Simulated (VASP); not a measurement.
Write the native input for VASP 6.6.1 that does the following.

* Task: single point
* Functional: BLYP
* Potentials or basis: VASP PAW PBE potentials, release 64 (Ge_d)
* Cutoff: 500 eV
* k mesh: 14 × 14 × 9
* Occupations: fermi-dirac, width 0.1 eV
* Spin: no spin polarisation
* Dipole correction: no
* Further INCAR settings: ALGO = Normal; EDIFF = 1e-06; NBANDS = 21

The structure of Ge lies in POSCAR:

```
Ge
1.0
   -2.5929154961      2.5942201244      1.4508690834
    2.5942201244     -2.5929154961      1.4508690834
    2.6034596117      2.6034596117     -1.4484796542
Ge
2
Direct
    0.9998212525      0.0001787475      0.0000000000
    0.7501787475      0.2498212525      0.5000000000
```

The input as run:

INCAR

```
SYSTEM = Ge
  AGGAC = 1.0
  AGGAX = 1.0
  ALDAC = 0.0
  ALDAX = 1.0
  ALGO = Normal
  EDIFF = 1E-6
  ENCUT = 500
  GGA = B5
  GGA_COMPAT = .FALSE.
  ISIF = 2
  ISMEAR = -1
  LASPH = .TRUE.
  LCHARG = .FALSE.
  LREAL = .FALSE.
  LWAVE = .FALSE.
  NBANDS = 21
  NELM = 120
  PREC = Accurate
  SIGMA = 0.1
```

KPOINTS

```
k-points
0
G
  14 14 9
  0 0 0
```

Potentials or basis: VASP PAW PBE potentials, release 64 (Ge_d).

The run is started by

```console
$ cat potpaw_PBE.64/Ge_d/POTCAR > POTCAR
$ mpirun -np 1 vasp_std > vasp.out
```

Results of the run:

```yaml
Pressure: 5.0 GPa
Largest_force: 0.011 eV/Å
Band_gap_on_the_k_mesh: zero (bands 14 and 15 overlap by 4.85 eV)
```

Caveat: the cell stands under pressure; the PAW data sets were made with another functional, which shifts forces and pressure a little.

It took 6.5 min on 1 thread of Oxide Virtual Turin-like Processor (shared host), peak memory 0.35 GiB.
